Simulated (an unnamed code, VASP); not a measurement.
**One calculation of Cu, two programs**

Contents of INCAR:

```
SYSTEM = Cu
PREC = Accurate
ENCUT = 520
EDIFF = 1E-6
ISMEAR = 0
SIGMA = 0.15
LREAL = .FALSE.
LASPH = .TRUE.
NELM = 60
ALGO = Fast
ISIF = 2
LWAVE = .FALSE.
LCHARG = .FALSE.
GGA = PE
NBANDS = 18
```

The input KPOINTS:

```
Automatic mesh
0
G
  20 20 12
  0 0 0
```

File POSCAR:

```
Cu
1.0
   -1.4732621048      1.4732621048      1.3819816208
    1.4732621048     -1.4732621048      1.3819816208
    2.9465242096      2.9465242096      0.0000000000
Cu
2
Direct
   -0.0194286231     -0.0194286231      0.0000000000
    0.5194286231      0.5194286231      0.5000000000
```

Input for the unnamed code:

```yaml
crystal:
  lattice:
    - [-1.4732621048, 1.4732621048, 1.3819816208]
    - [1.4732621048, -1.4732621048, 1.3819816208]
    - [2.9465242096, 2.9465242096, 0.0]
  atoms:
    - { symbol: Cu, position: [-0.0194286231, -0.0194286231, 0.0] }
    - { symbol: Cu, position: [0.5194286231, 0.5194286231, 0.5] }
basis:
  ecutwfc: 520.0
kpoints:
  mp_grid: { grid: [20, 20, 12] }
hamiltonian:
  xc: pbe
  pseudopotentials: { kind: paw, paw: { folder: soft_1 } }
scf:
  occupations: { method: gaussian, width: 0.15 }
output:
  forces: true
  stress: true
  eigenvalues: true
```

Change from the starting cell: mode 1 frozen in at +0.000 Å and mode 5 at -0.054 Å (largest displacements).

Alike in both runs: task single point; functional PBE; k mesh 20 × 20 × 12; occupations gaussian, width 0.15 eV; no spin polarisation.

|  | VASP | unnamed code |
| --- | --- | --- |
| version | VASP 6.6.1 | unnamed code |
| potentials or method | VASP PAW PBE potentials, release 64 (Cu) | scalar-relativistic, plane waves, PAW |
| plane-wave cutoff (eV) | 520 | 520 |
| valence electrons in the cell | 22 | 38 |

|  | VASP | unnamed code | unnamed code less VASP |
| --- | --- | --- | --- |
| gap on the k mesh at the Fermi level (eV) | none | none | - |
| pressure (GPa) | 1.7 | 0.4 | -1.35 |
| traceless stress, the component that is largest in VASP (GPa) | 0.51 | 0.53 | +0.014 |
| rms of the force components (eV/Å) | 0.178 | 0.178 | -0.0001 |

Atom by atom the forces differ by 0.000 eV/Å (rms over components). A gap of «none» marks a metal or a gap that the smearing closes. VASP's potentials hold 22 valence electrons a cell and the unnamed code's 38, so a difference there can come from the potentials and not from the codes.

Cost of the runs:

|  | unnamed code | VASP |
| --- | --- | --- |
| wall time | 30 s | not given |
| run on | 2 threads | 1 core |
| processor | Arm Neoverse N1 | AMD EPYC 7R13 (Zen 3) |
| launch command | `dft run input.yaml --threads 2 --pin off --max-ram 4096MiB --backend cpu --events-out ev --progress --plain --runs-dir out` | `mpirun -np 1 vasp_std > vasp.out` |

Each time is that of a single run on a host shared with other jobs, which can slow it. A time includes anything else that the run computed. The unnamed code was a development build.
